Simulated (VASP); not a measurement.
# Ta48N48F (a cell with a defect) in VASP: single point with PBEsol

Aim: the single point of Ta48N48F (a cell with a defect) with PBEsol.

Everything below comes from runs of VASP 6.6.1. Logs are shortened: lines on timing, memory, paths and dates and some standing lists are left out, and cuts for length are marked.

### 1 The cell of the first run

The cell holds a defect, 97 atoms: a = 10.357 Å, b = 10.357 Å, c = 11.584 Å, α = 90.00°, β = 90.00°, γ = 120.00°.

### 2 Single point, PBEsol

File INCAR:

```
PREC = Accurate
ENCUT = 520
EDIFF = 1E-6
ISMEAR = 1
SIGMA = 0.1
LREAL = Auto
LASPH = True
NELM = 60
ALGO = Normal
ISIF = 2
LWAVE = False
LCHARG = True
GGA = PS
LVHAR = True
NBANDS = 442
KPAR = 2
NCORE = 2
```

File KPOINTS:

```
Automatic mesh
0
Gamma
  2 2 2
```

File POSCAR:

```
Ta48N48F
1.0
   10.3566763500     -0.0000000600      0.0000000000
   -5.1783381300      8.9691448500      0.0000000000
    0.0000000000      0.0000000000     11.5835173000
Ta N F
48 48 1
Direct
   -0.0008756244     -0.0000051287      0.0051852989
    0.1675291892      0.3352509141      0.1250079715
    0.3340978590      0.1669063266      0.1250062449
   -0.0008603904     -0.0000040138      0.2448104429
    0.1678595410      0.3362849035      0.3741066627
    0.3342659100      0.1671138158      0.3737351003
   -0.0021185012      0.0089098795      0.4738535678
    0.1687680814      0.3361940364      0.6250045485
    0.3352249006      0.1669919535      0.6250038579
   -0.0021112544      0.0089135588      0.7761342058
    0.1678656680      0.3362934885      0.8759072687
    0.3342619970      0.1671173836      0.8762708025
   -0.0000582925      0.5005627710     -0.0000571502
    0.1668518197      0.8321689676      0.1250040003
    0.3334756498      0.6669281320      0.1250087484
   -0.0000633523      0.5005578653      0.2500734384
    0.1676180192      0.8334464584      0.3743986293
    0.3340946493      0.6672816774      0.3748031697
    0.0000991467      0.5011271504      0.4996502228
    0.1717345212      0.8316523074      0.6249964335
    0.3350640853      0.6675074514      0.6250043758
    0.0000971908      0.5011303837      0.7503590468
    0.1676119233      0.8334520331      0.8756024390
    0.3340917359      0.6672864716      0.8752104164
    0.5006447149     -0.0003232159     -0.0001725728
    0.6662127083      0.3326568017      0.1250090937
    0.8330233969      0.1673262139      0.1250089211
    0.5006410866     -0.0003233274      0.2501880841
    0.6662734831      0.3325867839      0.3747644077
    0.8333181133      0.1684638921      0.3739100040
    0.5019243050      0.0001665744      0.4991925035
    0.6656805252      0.3310119403      0.6250042895
    0.8337175743      0.1670615287      0.6250052391
    0.5019172265      0.0001661284      0.7508158165
    0.6662720467      0.3325891253      0.8752496101
    0.8333140073      0.1684674599      0.8761043591
    0.4996715361      0.4995394884     -0.0001116241
    0.6655850818      0.8322597265      0.1250090074
    0.8323999851      0.6641575256      0.1250065902
    0.4996683985      0.4995409378      0.2501284303
    0.6669829020      0.8327019091      0.3743925863
    0.8323513525      0.6649759982      0.3750450651
    0.4989427137      0.4990815852      0.4992510349
    0.6670283206      0.8327925532      0.6250048075
    0.8276835168      0.6569368817      0.6249989371
    0.4989431378      0.4990835921      0.7507578031
    0.6669842986      0.8327025781      0.8756204819
    0.8323503869      0.6649759982      0.8749648088
    0.1975597413     -0.0005055095      0.0016981025
    0.3033504003      0.3034027283      0.0002831610
    0.0004051532      0.1994211299      0.0021201678
    0.1975672388     -0.0005067360      0.2483079988
    0.3033513400      0.3034030628      0.2497316597
    0.0004066224      0.1994171161      0.2478924946
    0.1973875193      0.0030596018      0.4922424556
    0.3029354265      0.3029259828      0.4995005274
    0.0009788509      0.2006320591      0.4971328527
    0.1973927157      0.0030723121      0.7577620659
    0.3029344441      0.3029307770      0.7505053754
    0.0009813584      0.2006341775      0.7528844456
    0.1971596725      0.5012281647      0.0001054947
    0.3038163793      0.8032472592     -0.0000532653
   -0.0002166807      0.6965224784     -0.0002700389
    0.1971561655      0.5012248199      0.2499120884
    0.3038196065      0.8032471477      0.2500653234
   -0.0002171685      0.6965187991      0.2502822696
    0.1974008399      0.5016500555      0.4991985465
    0.3048105205      0.8040299425      0.4996899344
    0.0004417758      0.6980877335      0.5014007274
    0.1973994812      0.5016513934      0.7508123634
    0.3048045410      0.8040286046      0.7503168317
    0.0004384451      0.6980891829      0.7485994776
    0.6970737150     -0.0003043722      0.0000463590
    0.8030268735      0.3035922704      0.0003183834
    0.5002817949      0.1962285212      0.0002656361
    0.6970700160     -0.0003048182      0.2499689796
    0.8030251902      0.3035894830      0.2496996314
    0.5002836553      0.1962281867      0.2497483213
    0.6984644820      0.0001557609      0.4991860288
    0.8034578178      0.3033503298      0.4993793206
    0.5002274656      0.1957021611      0.4993508319
    0.6984601450      0.0001573218      0.7508247085
    0.8034580378      0.3033528941      0.7506320209
    0.5002307696      0.1957089622      0.7506568838
    0.6958839037      0.4987214630     -0.0003031894
    0.8016395689      0.8005022963      0.0016840308
    0.4998017015      0.6964115459      0.0000932359
    0.6958810409      0.4987226895      0.2503196503
    0.8016459397      0.8005073135      0.2483296675
    0.4998018280      0.6964119918      0.2499237429
    0.6949002876      0.4976187938      0.4993105160
    0.8047713530      0.8046555351      0.4973630073
    0.5005870686      0.6966685380      0.4995842670
    0.6949010571      0.4976209122      0.7506983220
    0.8047639211      0.8046534167      0.7526521327
    0.5005817132      0.6966678691      0.7504260386
    0.0171816791     -0.0636395117      0.6250013543
```

Potentials or basis: VASP PAW PBE potentials, release 64 (Ta_pv, N, F).

Launch:

```console
> cat potpaw_PBE.64/Ta_pv/POTCAR potpaw_PBE.64/N/POTCAR potpaw_PBE.64/F/POTCAR > POTCAR
> mpirun -np 8 vasp_std > vasp.out
```

OUTCAR:

```text
PREC = Accurate
   ENCUT = 520
   EDIFF = 1E-6
   ISMEAR = 1
   LREAL = Auto
   LASPH = True
   NELM = 60
   ISIF = 2
   GGA = PS

 ion  position               nearest neighbor table
   1  0.999  1.000  0.005-  86 2.06  49 2.06  51 2.06  10 2.66   4 2.78  27 3.30  38 3.30   3 3.31
                             2 3.31  14 3.31  39 3.32  47 3.34  36 3.35  12 3.36  23 3.36  48 3.36
   2  0.168  0.335  0.125-  54 2.14  51 2.14  64 2.15  61 2.15  53 2.15  50 2.15   5 2.89  11 2.89
                            15 2.97  27 3.00   3 3.00   4 3.31   1 3.31  40 3.31  37 3.31  13 3.32
   3  0.334  0.167  0.125-  52 2.14  49 2.14  75 2.15  78 2.15  50 2.15  53 2.15   6 2.88  12 2.88
                            26 2.98  14 3.00   2 3.00   4 3.31   1 3.31  37 3.32  40 3.32  28 3.33
   4  0.999  1.000  0.245-  89 2.06  52 2.06  54 2.06   7 2.65   1 2.78  27 3.30  38 3.30   3 3.31
                             2 3.31  14 3.31  39 3.32  41 3.34  30 3.35   6 3.36  17 3.36  42 3.36
   5  0.168  0.336  0.374-  64 2.14  57 2.14  67 2.15  53 2.15  56 2.16  54 2.17   2 2.89   8 2.91
                            18 2.97  30 3.00   6 3.01   7 3.16  40 3.30  43 3.30  16 3.31  19 3.32
   6  0.334  0.167  0.374-  55 2.09  78 2.14  53 2.15  81 2.16  56 2.16  52 2.16   3 2.88   9 2.91
                            29 2.98  17 2.99   5 3.01   7 3.23  40 3.31  43 3.31  28 3.32  31 3.33
   7  0.998  0.009  0.474-  97 1.95  57 1.99  92 2.08  55 2.11   4 2.65  30 3.13   5 3.16  41 3.19
                             6 3.23  42 3.29  17 3.30  33 3.38   8 3.42  44 3.45   9 3.50  10 3.50
   8  0.169  0.336  0.625-  67 2.15  70 2.15  59 2.15  56 2.15  57 2.18  60 2.18   5 2.91  11 2.91
                            21 2.97  33 3.01   9 3.01  43 3.30  46 3.30  19 3.33  22 3.33  10 3.42
   9  0.335  0.167  0.625-  81 2.15  84 2.15  56 2.16  59 2.16  58 2.20  55 2.20  12 2.91   6 2.91
[... 125 lines left out ...]
  95  0.805  0.805  0.753-  10 2.08  47 2.14  48 2.14  44 2.17  45 2.22
  96  0.501  0.697  0.750-  46 2.04  21 2.15  47 2.15  24 2.15  44 2.15
  97  0.017  0.936  0.625-  10 1.95   7 1.95  20 2.34  45 2.56

  LATTYP: Found a hexagonal cell.
 ALAT       =    10.3566763500
 C/A-ratio  =     1.1184589446

  Lattice vectors:

 A1 = (  10.3566763500,  -0.0000000600,   0.0000000000)
 A2 = (  -5.1783381300,   8.9691448500,   0.0000000000)
 A3 = (   0.0000000000,   0.0000000000,  11.5835173000)

Analysis of symmetry for initial positions (statically):
=====================================================================
 Subroutine PRICEL returns:
 Original cell was already a primitive cell.

 Routine SETGRP: Setting up the symmetry group for a
 hexagonal supercell.

 Subroutine GETGRP returns: Found  1 space group operations
 (whereof  1 operations were pure point group operations)
 out of a pool of 24 trial point group operations.

The static configuration has the point symmetry C_1 .

Analysis of symmetry for dynamics (positions and initial velocities):
=====================================================================
 Subroutine PRICEL returns:
 Original cell was already a primitive cell.

 Routine SETGRP: Setting up the symmetry group for a
 hexagonal supercell.

 Subroutine GETGRP returns: Found  1 space group operations
 (whereof  1 operations were pure point group operations)
 out of a pool of 24 trial point group operations.

The dynamic configuration has the point symmetry C_1 .

 Subroutine INISYM returns: Found  1 space group operations
 (whereof  1 operations are pure point group operations),
 and found     1 'primitive' translations

----------------------------------------------------------------------------------------

                                     Primitive cell

[... 223 lines left out ...]
 SYSTEM =  unknown system
   PREC   = accura    normal or accurate (medium, high low for compatibility)
   ISTART =      0    job   : 0-new  1-cont  2-samecut
   ICHARG =      2    charge: 1-file 2-atom 10-const
   ISPIN  =      1    spin polarized calculation?
   LNONCOLLINEAR =      F non collinear calculations
   LSORBIT =      F    spin-orbit coupling
   LASPH  =      T    aspherical Exc in radial PAW
   ENCUT  =  520.0 eV  38.22 Ry    6.18 a.u.  19.26 19.26 21.54*2*pi/ulx,y,z
   NELM   =     60;   NELMIN=  2; NELMDL= -5     # of ELM steps
   EDIFF  = 0.1E-05   stopping-criterion for ELM
   LREAL  =      T    real-space projection
   EDIFFG = 0.1E-04   stopping-criterion for IOM
   NSW    =      0    number of steps for IOM
   IBRION =     -1    ionic relax: 0-MD 1-quasi-New 2-CG
   NFREE  =      0    steps in history (QN), initial steepest desc. (CG)
   ISIF   =      2    stress and relaxation
   ISYM   =      2    0-nonsym 1-usesym 2-fastsym
   POTIM  = 0.5000    time-step for ionic-motion
   TEBEG  =    0.0;   TEEND  =   0.0 temperature during run
   PSTRESS=    0.0 pullay stress
   NELECT =     775.0000    total number of electrons
   NUPDOWN=      -1.0000    fix difference up-down
   EMIN   =  10.00;   EMAX   =-10.00  energy-range for DOS
   EFERMI =   0.00;   METHOD = LEGACY
   ISMEAR =     1;   SIGMA  =   0.10  broadening in eV -4-tet -1-fermi 0-gaus
   EFERMI_NEDOS =   21; number of points for ismear=-14 and -15
   IALGO  =     38    algorithm
   IMIX   =      4    mixing-type and parameters
     AMIX     =   0.40;   BMIX     =  1.00
     AMIX_MAG =   1.60;   BMIX_MAG =  1.00
  volume/ion in A,a.u.               =      11.09        74.86
  Fermi-wavevector in a.u.,A,eV,Ry     =   1.467477  2.773130 29.300011  2.153490
  Thomas-Fermi vector in A             =   2.583090
   LORBIT       =      0    0 simple, 1 ext, 2 COOP (PROOUT), +10 PAW based schemes
   GGA     = PS    functional components
   LHFCALC =     F    Hartree Fock is set to
   AEXX    =    0.0000 exact exchange contribution
   IVDW    =     0    specifies the selected vdW correction
   LEPSILON=     F    determine dielectric tensor
   LRPA    =     F    only Hartree local field effects (RPA)
 non-spin polarized calculation
 Methfessel and Paxton  Order N= 1 SIGMA  =   0.10
  energy-cutoff  :      520.00
  volume of cell :     1076.00
 maximum number of plane-waves:     29004
 NGX is ok and might be reduce to    80

 number of electron     774.9999983 magnetization

 Free energy of the ion-electron system (eV)
  ---------------------------------------------------
  ext. energy  EPLUGINS =         0.00000000
  ---------------------------------------------------
  free energy    TOTEN  =     -1144.01258321 eV

  energy without entropy =    -1143.98529078  energy(sigma->0) =    -1144.00348574

 E-fermi :   8.4442     XC(G=0): -13.2562

 val. band max:        8.4415988587   @ k =   0.0000   0.5000   0.0000
 cond. band min:       8.4682095494   @ k =   0.0000   0.5000   0.0000
 fundamental gap:      0.0266106907
 Fermi energy:         8.4441704016

 k-point     1 :       0.0000    0.0000    0.0000
  band No.  band energies     occupation
      1     -28.1575      2.00000
      2     -28.1382      2.00000
      3     -28.1087      2.00000
      4     -28.0917      2.00000
      5     -28.0355      2.00000
      6     -28.0157      2.00000
[... 3205 lines left out ...]
    398       9.3702     -0.00000
    399       9.4015     -0.00000
 [bands above 399 left out]

------------------------ aborting loop because EDIFF is reached ----------------------------------------

  FORCE on cell =-STRESS in cart. coord.  units (eV):
  Direction    XX          YY          ZZ          XY          YZ          ZX
  --------------------------------------------------------------------------------------
  -------------------------------------------------------------------------------------
  Total       15.8863950     19.5678535     34.1507370     -1.0903012      0.0045296     -0.0012710
  in kB       23.6550596     29.1368018     50.8509149     -1.6234733      0.0067446     -0.0018925
  external PRESSURE =      34.5475921 kB  Pullay stress =       0.0000000 kB

 VOLUME and BASIS-vectors are now :
 -----------------------------------------------------------------------------
  energy-cutoff  :      520.00
  volume of cell :     1076.00
      direct lattice vectors                 reciprocal lattice vectors
    10.356676350 -0.000000060  0.000000000     0.096556074  0.055746674  0.000000000
    -5.178338130  8.969144850  0.000000000     0.000000001  0.111493350  0.000000000
     0.000000000  0.000000000 11.583517300     0.000000000  0.000000000  0.086329564

 POSITION                                       TOTAL-FORCE (eV/Angst)
 -----------------------------------------------------------------------------------
      5.16930      8.96910      0.06006         0.013420      0.018852     -0.148656
     -0.00100      3.00691      1.44803         0.000604     -0.026566      0.000106
      2.59585      1.49701      1.44801        -0.026164     -0.003712      0.000485
      5.16945      8.96911      2.83577         0.014917      0.018449      0.150550
     -0.00293      3.01619      4.33347        -0.012679      0.051373     -0.035306
      2.59651      1.49887      4.32917        -0.006501      0.049360     -0.020565
[... 89 lines left out ...]
      1.57678      6.24852      8.69257         0.004387      0.028187     -0.017447
     -4.67085      8.39835      7.23971         0.761313     -3.198977      0.000488
 -----------------------------------------------------------------------------------
    total drift:                                0.001761      0.001371     -0.000038

  FREE ENERGIE OF THE ION-ELECTRON SYSTEM (eV)
  ---------------------------------------------------
  free  energy   TOTEN  =     -1144.0125832126 eV

  energy  without entropy=    -1143.9852907835  energy(sigma->0) =    -1144.00348574
```

Run time: 39 min. Hardware: 8 MPI ranks of Intel Xeon Platinum 8488C (Sapphire Rapids), shared host; peak memory 0.84 GiB.

Results:

```
Free energy            : -1144.0126 eV
Pressure               : 3.5 GPa
Largest force          : 3.288 eV/Å
Band gap on the k mesh : zero (an odd number of electrons rules out a gap without spin polarisation)
```

Forces in eV/Å, atoms in the order of the input:
```
Ta   0.013  0.019 -0.149
Ta   0.001 -0.027  0.000
Ta  -0.026 -0.004  0.000
Ta   0.015  0.018  0.151
Ta  -0.013  0.051 -0.035
Ta  -0.007  0.049 -0.021
Ta   0.006  0.475  0.440
Ta   0.006 -0.213  0.001
Ta  -0.146 -0.028  0.001
Ta   0.003  0.474 -0.437
Ta  -0.013  0.050  0.032
Ta  -0.004  0.050  0.021
Ta  -0.001  0.018 -0.012
Ta  -0.018 -0.005  0.001
Ta   0.008  0.006  0.001
Ta  -0.002  0.020  0.012
Ta   0.006  0.021  0.026
Ta   0.014  0.015  0.000
Ta   0.003  0.017  0.005
Ta   0.102  0.001  0.002
Ta   0.034 -0.034  0.001
Ta   0.002  0.020 -0.006
Ta   0.008  0.020 -0.027
Ta   0.015  0.015 -0.003
Ta  -0.015  0.005 -0.019
Ta   0.000  0.011  0.000
Ta   0.013 -0.006  0.001
Ta  -0.010  0.003  0.018
Ta  -0.009  0.016 -0.002
Ta  -0.079  0.037 -0.021
Ta  -0.013  0.026 -0.015
Ta  -0.026  0.000  0.003
Ta   0.033 -0.015  0.002
Ta  -0.012  0.027  0.015
Ta  -0.008  0.016  0.000
Ta  -0.079  0.037  0.019
Ta   0.011  0.027 -0.017
Ta   0.020  0.024  0.000
Ta   0.024  0.034  0.001
Ta   0.012  0.025  0.017
Ta   0.013  0.059  0.007
Ta  -0.011  0.051  0.026
Ta  -0.003  0.033 -0.023
Ta   0.055  0.048  0.002
Ta  -0.075 -0.081  0.002
Ta  -0.004  0.032  0.023
Ta   0.014  0.058 -0.009
Ta  -0.011  0.051 -0.028
N   -0.034 -0.006 -0.052
N   -0.002  0.008  0.011
N   -0.003 -0.012 -0.041
N   -0.033 -0.006  0.051
N   -0.002  0.008 -0.012
N   -0.003 -0.012  0.040
N    0.023  0.164  0.066
N   -0.012  0.036 -0.050
N   -0.178  0.244 -0.054
N    0.023  0.164 -0.066
N   -0.012  0.036  0.052
N   -0.178  0.244  0.053
N    0.010  0.014  0.012
N   -0.012  0.002 -0.013
N   -0.010  0.029 -0.026
N    0.010  0.014 -0.012
N   -0.012  0.002  0.013
N   -0.010  0.028  0.026
N    0.022 -0.013  0.014
N    0.000 -0.004  0.020
N   -0.016  0.052  0.070
N    0.021 -0.013 -0.014
N    0.000 -0.003 -0.020
N   -0.016  0.052 -0.069
N    0.004  0.004  0.002
N   -0.012  0.012  0.008
N   -0.012  0.011  0.008
N    0.004  0.004 -0.003
N   -0.012  0.012 -0.009
N   -0.013  0.011 -0.008
N   -0.009  0.027  0.005
N   -0.023  0.014  0.005
N   -0.029  0.030  0.004
N   -0.010  0.027 -0.005
N   -0.023  0.014 -0.005
N   -0.029  0.028 -0.004
N    0.011  0.025 -0.015
N    0.036  0.045 -0.065
N    0.009  0.029 -0.007
N    0.011  0.024  0.014
N    0.036  0.045  0.064
N    0.010  0.028  0.006
N   -0.007  0.013  0.013
N   -0.063  0.078 -0.053
N    0.004  0.028  0.018
N   -0.007  0.013 -0.014
N   -0.062  0.078  0.051
N    0.004  0.028 -0.017
F    0.761 -3.199  0.000
```

Stress tensor (GPa, compression positive):
```
 2.37 -0.16  0.00
-0.16  2.91  0.00
 0.00  0.00  5.09
```

Levels at points of the mesh, in eV from the Fermi level:
```csv
k point,band 385,band 386,band 387,band 388,band 389,band 390,band 391,band 392
"(0.00, 0.00, 0.00)",-1.04,-0.91,-0.74,-0.10,0.03,0.15,0.16,0.17
"(0.50, 0.00, 0.00)",-0.96,-0.23,-0.07,-0.02,-0.01,0.13,0.26,0.50
"(0.00, 0.50, 0.00)",-0.99,-0.46,0.00,0.02,0.17,0.18,0.32,0.46
"(0.50, 0.50, 0.00)",-1.00,-0.45,-0.01,-0.01,0.14,0.23,0.31,0.45
"(0.00, 0.00, 0.50)",-0.98,-0.95,-0.86,-0.05,0.33,0.39,0.42,0.44
"(0.50, 0.00, 0.50)",-0.25,-0.11,-0.03,0.00,0.04,0.06,0.23,0.42
"(0.00, 0.50, 0.50)",-0.12,-0.10,-0.01,0.04,0.05,0.14,0.22,0.53
"(0.50, 0.50, 0.50)",-0.16,-0.10,-0.03,0.02,0.03,0.16,0.20,0.56
```

Caveat: the PAW data sets were made with another functional, which shifts forces and pressure a little; spin-orbit coupling is left out, which moves the levels of the heavy elements; an odd number of electrons without spin polarisation forces a metal; a magnetic or distorted state may lie lower.

The gap in the log of VASP goes by the Fermi energy; the results here count the filled bands.